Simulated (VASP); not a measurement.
# MoSeS in VASP: single point with LDA

Aim: the single point of MoSeS with LDA.

Everything below comes from runs of VASP 6.6.1. Logs are shortened: lines on timing, memory, paths and dates and some standing lists are left out, and cuts for length are marked.

### 1 The cell of the first run

The cell holds a slab with vacuum, 3 atoms: a = 3.181 Å, b = 3.181 Å, c = 24.828 Å, α = 90.00°, β = 90.00°, γ = 120.00°.

### 2 Single point, LDA

The input, INCAR:

```
SYSTEM = MoSeS
PREC = Accurate ; ENCUT = 400
EDIFF = 1E-6 ; ISMEAR = 0
SIGMA = 0.04 ; LREAL = .False.
LASPH = .True. ; NELM = 120
ALGO = Normal ; ISIF = 2
LWAVE = .False. ; LCHARG = .False.
LDIPOL = .True. ; IDIPOL = 3
DIPOL = 0.5 0.5 0.611 ; NBANDS = 20
GGA_COMPAT = .False. ; NELMDL = -8
```

The input, KPOINTS:

```
regular mesh
0
Gamma
  12 12 1
  0 0 0
```

The input, POSCAR:

```
MoSeS
1.0
    3.1813234907      0.0000000000      0.0000000000
   -1.5906617453      2.7551069606      0.0000000000
    0.0000000000      0.0000000000     24.8279581147
S Mo Se
1 1 1
Direct
    0.3333333333      0.6666666667      0.5442526474
    0.6666666667      0.3333333333      0.6106663344
    0.3333333333      0.6666666667      0.6780834066
```

Potentials or basis: VASP PAW LDA potentials, release 64 (S, Mo_sv, Se).

The run is started by

```
> cat potpaw_LDA.64/S/POTCAR potpaw_LDA.64/Mo_sv/POTCAR potpaw_LDA.64/Se/POTCAR > POTCAR
> mpirun -np 1 vasp_std > vasp.out
```

OUTCAR:

```text
SYSTEM = MoSeS
   PREC = Accurate
   ENCUT = 400
   EDIFF = 1E-6
   ISMEAR = 0
   LREAL = .False.
   LASPH = .True.
   NELM = 120
   ISIF = 2
   NELMDL = -8

 ion  position               nearest neighbor table
   1  0.333  0.667  0.544-   2 2.47   2 2.47   2 2.47
   2  0.667  0.333  0.611-   1 2.47   1 2.47   1 2.47   3 2.49   3 2.49   3 2.49
   3  0.333  0.667  0.678-   2 2.49   2 2.49   2 2.49

  LATTYP: Found a hexagonal cell.
 ALAT       =     3.1813234907
 C/A-ratio  =     7.8042859166

  Lattice vectors:

 A1 = (   3.1813234907,   0.0000000000,   0.0000000000)
 A2 = (  -1.5906617453,   2.7551069606,   0.0000000000)
 A3 = (   0.0000000000,   0.0000000000,  24.8279581147)

Analysis of symmetry for initial positions (statically):
=====================================================================
 Subroutine PRICEL returns:
 Original cell was already a primitive cell.

 Routine SETGRP: Setting up the symmetry group for a
 hexagonal supercell.

 Subroutine GETGRP returns: Found  6 space group operations
 (whereof  6 operations were pure point group operations)
 out of a pool of 24 trial point group operations.

The static configuration has the point symmetry C_3v.

Analysis of symmetry for dynamics (positions and initial velocities):
=====================================================================
 Subroutine PRICEL returns:
 Original cell was already a primitive cell.

 Routine SETGRP: Setting up the symmetry group for a
 hexagonal supercell.

 Subroutine GETGRP returns: Found  6 space group operations
 (whereof  6 operations were pure point group operations)
 out of a pool of 24 trial point group operations.

The dynamic configuration has the point symmetry C_3v.

 Subroutine INISYM returns: Found  6 space group operations
 (whereof  6 operations are pure point group operations),
 and found     1 'primitive' translations

----------------------------------------------------------------------------------------

                                     Primitive cell

  volume of cell :     217.6142

  direct lattice vectors                    reciprocal lattice vectors
     3.181323491  0.000000000  0.000000000     0.314334585  0.181481157  0.000000000
    -1.590661745  2.755106961  0.000000000     0.000000000  0.362962315  0.000000000
     0.000000000  0.000000000 24.827958115     0.000000000  0.000000000  0.040277174

[... 83 lines left out ...]
   IBRION =     -1    ionic relax: 0-MD 1-quasi-New 2-CG
   NFREE  =      0    steps in history (QN), initial steepest desc. (CG)
   ISIF   =      2    stress and relaxation
   ISYM   =      2    0-nonsym 1-usesym 2-fastsym
   POTIM  = 0.5000    time-step for ionic-motion
   TEBEG  =    0.0;   TEEND  =   0.0 temperature during run
   PSTRESS=    0.0 pullay stress
   NELECT =      26.0000    total number of electrons
   NUPDOWN=      -1.0000    fix difference up-down
   EMIN   =  10.00;   EMAX   =-10.00  energy-range for DOS
   EFERMI =   0.00;   METHOD = LEGACY
   ISMEAR =     0;   SIGMA  =   0.04  broadening in eV -4-tet -1-fermi 0-gaus
   EFERMI_NEDOS =   21; number of points for ismear=-14 and -15
   IALGO  =     38    algorithm
   IMIX   =      4    mixing-type and parameters
     AMIX     =   0.40;   BMIX     =  1.00
     AMIX_MAG =   1.60;   BMIX_MAG =  1.00
  volume/ion in A,a.u.               =      72.54       489.51
  Fermi-wavevector in a.u.,A,eV,Ry     =   0.806313  1.523710  8.845695  0.650140
  Thomas-Fermi vector in A             =   1.914722
   LORBIT       =      0    0 simple, 1 ext, 2 COOP (PROOUT), +10 PAW based schemes
   GGA     = CA    functional components
   LHFCALC =     F    Hartree Fock is set to
   AEXX    =    0.0000 exact exchange contribution
   IVDW    =     0    specifies the selected vdW correction
   LEPSILON=     F    determine dielectric tensor
   LRPA    =     F    only Hartree local field effects (RPA)
 non-spin polarized calculation
 Gauss-broadening in eV      SIGMA  =   0.04
  energy-cutoff  :      400.00
  volume of cell :      217.61
 maximum number of plane-waves:      3985
 NGX is ok and might be reduce to    24
   NGX = 11   NGY = 11   NGZ = 81

 dipolmoment           0.000000      0.000000      0.000020 electrons x Angstroem

 number of electron      26.0000001 magnetization

 dipolmoment           0.000000      0.000000     -0.029172 electrons x Angstroem

 Free energy of the ion-electron system (eV)
  ---------------------------------------------------
  ext. energy  EPLUGINS =         0.00000000
  ---------------------------------------------------
  free energy    TOTEN  =       -23.28100105 eV

  energy without entropy =      -23.28100105  energy(sigma->0) =      -23.28100105

 E-fermi :  -2.3676     XC(G=0):  -3.3012

 val. band max:       -2.5997197252   @ k =   0.3333   0.3333   0.0000
 cond. band min:      -1.0302030673   @ k =   0.1667   0.1667   0.0000
 fundamental gap:      1.5695166580
 Fermi energy:        -2.3675994498

 k-point     1 :       0.0000    0.0000    0.0000
  band No.  band energies     occupation
      1     -63.0626      2.00000
      2     -37.4465      2.00000
      3     -37.1646      2.00000
      4     -37.1646      2.00000
      5     -17.0068      2.00000
      6     -15.5988      2.00000
[... 426 lines left out ...]
     19       4.4204      0.00000
     20       6.6017      0.00000

------------------------ aborting loop because EDIFF is reached ----------------------------------------

 vacuum level on the upper side and lower side of the slab       (xc-potential included)        -0.302         0.286

  FORCE on cell =-STRESS in cart. coord.  units (eV):
  Direction    XX          YY          ZZ          XY          YZ          ZX
  --------------------------------------------------------------------------------------
  -------------------------------------------------------------------------------------
  Total       -0.9080613     -0.9080613     -2.9981507     -0.0000000      0.0000000      0.0000000
  in kB       -6.6855705     -6.6855705    -22.0737815     -0.0000000      0.0000000      0.0000000
  external PRESSURE =     -11.8149741 kB  Pullay stress =       0.0000000 kB

 VOLUME and BASIS-vectors are now :
 -----------------------------------------------------------------------------
  energy-cutoff  :      400.00
  volume of cell :      217.61
      direct lattice vectors                 reciprocal lattice vectors
     3.181323491  0.000000000  0.000000000     0.314334585  0.181481157  0.000000000
    -1.590661745  2.755106961  0.000000000     0.000000000  0.362962315  0.000000000
     0.000000000  0.000000000 24.827958115     0.000000000  0.000000000  0.040277174

 POSITION                                       TOTAL-FORCE (eV/Angst)
 -----------------------------------------------------------------------------------
     -0.00000      1.83674     13.51268         0.000000     -0.000000      1.907460
      1.59066      0.91837     15.16160        -0.000000      0.000000     -2.051709
     -0.00000      1.83674     16.83543        -0.000000      0.000000      0.144250
 -----------------------------------------------------------------------------------
    total drift:                                0.000000      0.000000     -0.000143

  FREE ENERGIE OF THE ION-ELECTRON SYSTEM (eV)
  ---------------------------------------------------
  free  energy   TOTEN  =       -23.2810010488 eV

  energy  without entropy=      -23.2810010488  energy(sigma->0) =      -23.28100105

 vacuum level on the upper side and lower side of the slab         2.875         3.477
```

OSZICAR:

```text
N       E                     dE             d eps       ncg     rms          rms(c)
DAV:   1     0.126325082820E+03    0.12633E+03   -0.11866E+04  1056   0.812E+02
DAV:   2    -0.147786783926E+02   -0.14110E+03   -0.13790E+03  1032   0.202E+02
DAV:   3    -0.244091550795E+02   -0.96305E+01   -0.95406E+01   968   0.479E+01
DAV:   4    -0.245643352108E+02   -0.15518E+00   -0.15503E+00   984   0.665E+00
[... 16 lines left out ...]
DAV:  21    -0.232809561525E+02   -0.56095E-04   -0.24718E-06   836   0.577E-03    0.217E-03
DAV:  22    -0.232809868470E+02   -0.30695E-04   -0.12906E-06   772   0.314E-03    0.727E-04
DAV:  23    -0.232809949801E+02   -0.81330E-05   -0.17263E-07   676   0.139E-03    0.440E-04
DAV:  24    -0.232810003285E+02   -0.53485E-05   -0.21056E-07   648   0.112E-03    0.196E-04
DAV:  25    -0.232810010488E+02   -0.72021E-06   -0.13482E-08   552   0.380E-04
   1 F= -.23281001E+02 E0= -.23281001E+02  d E =-.743591E-18
```

Wall time 1.9 min (1 thread of Intel Xeon (Emerald Rapids), shared host); peak memory 0.26 GiB.

What came out:

* Free energy: -23.2810 eV
* Largest force: 2.052 eV/Å
* Band gap on the k mesh: 1.57 eV (least direct gap 1.83 eV)

Forces in eV/Å, atoms in the order of the input:
```
S    0.000  0.000  1.907
Mo   0.000  0.000 -2.052
Se   0.000  0.000  0.144
```
